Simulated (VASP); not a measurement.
A run of VASP 6.6.1 is set up as follows.

Contents of INCAR:

```
SYSTEM = BAs
PREC = Accurate
ENCUT = 500
EDIFF = 1E-6
ISMEAR = 0
SIGMA = 0.05
LREAL = .False.
LASPH = .True.
NELM = 120
ALGO = Normal
ISIF = 2
LWAVE = .False.
LCHARG = .True.
GGA = PS
LELF = .True.
LVHAR = .True.
NBANDS = 11
GGA_COMPAT = .False.
```

The input KPOINTS:

```
regular mesh
0
Gamma
  6 6 6
  0 0 0
```

Contents of POSCAR:

```
BAs
1.0
    0.0000000000      2.5235980266      2.5235980266
    2.5235980266      0.0000000000      2.5235980266
    2.5235980266      2.5235980266      0.0000000000
B As
1 1
Direct
    0.0000000000      0.0000000000      0.0000000000
    0.2500000000      0.2500000000      0.2500000000
```

Potentials or basis: VASP PAW PBE potentials, release 64 (B, As).

Run with:

```sh
$ cat potpaw_PBE.64/B/POTCAR potpaw_PBE.64/As/POTCAR > POTCAR
$ mpirun -np 1 vasp_std > vasp.out
```

Task: Estimate the pressure.

Result: -16.4 GPa.

Task: What does it give for the band gap on the k mesh?

Result: 1.30 eV (least direct gap 2.71 eV).

Caveat: the cell stands under tension; the PAW data sets were made with another functional, which shifts forces and pressure a little. A k mesh can miss the band edges.

Timing: the PBEsol single point behind this (2 atoms in its input) needed 8.9 s (wall time) on one MPI rank of Intel Xeon 8259CL. The host was shared, so the time is rough.
